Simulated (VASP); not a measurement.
Write the native input for VASP 6.6.1 that does the following.

```yaml
Task: single point
Functional: PBE
Potentials_or_basis: VASP PAW PBE potentials, release 64 (Bi_d, Te)
Cutoff: 500 eV
k_mesh: 8 × 8 × 8
Occupations: gaussian, width 0.05 eV
Spin: no spin polarisation
Dipole_correction: no
Further_INCAR_settings: ALGO = Normal; EDIFF = 1e-06; NBANDS = 18
```

The structure of BiTe lies in POSCAR:

```
BiTe
1.0
    0.0000000000      3.4733392194      3.4733392194
    3.4733392194      0.0000000000      3.4733392194
    3.4733392194      3.4733392194      0.0000000000
Bi Te
1 1
Direct
    0.0000000000      0.0000000000      0.0000000000
    0.2500000000      0.2500000000      0.2500000000
```

One way to write it, as run:

INCAR

```
SYSTEM = BiTe
ALGO = Normal
EDIFF = 1E-6
ENCUT = 500
GGA = PE
GGA_COMPAT = .FALSE.
ISIF = 2
ISMEAR = 0
LASPH = .TRUE.
LCHARG = .TRUE.
LELF = .TRUE.
LREAL = .FALSE.
LVHAR = .TRUE.
LWAVE = .FALSE.
NBANDS = 18
NELM = 120
PREC = Accurate
SIGMA = 0.05
```

KPOINTS

```
k-points
0
G
  8 8 8
  0 0 0
```

Potentials or basis: VASP PAW PBE potentials, release 64 (Bi_d, Te).

Command:

```bash
$ cat potpaw_PBE.64/Bi_d/POTCAR potpaw_PBE.64/Te/POTCAR > POTCAR
$ mpirun -np 1 vasp_std > vasp.out
```

Results of the run:

The pressure is 4.6 GPa. The band gap on the k mesh is zero (an odd number of electrons rules out a gap without spin polarisation).

Caveat: the cell stands under pressure; spin-orbit coupling is left out, which moves the levels of the heavy elements; an odd number of electrons without spin polarisation forces a metal; a magnetic or distorted state may lie lower.

Wall time 26 s on 1 thread of Intel(R) Xeon(R) Processor (Emerald Rapids) (shared host), peak memory 0.22 GiB.
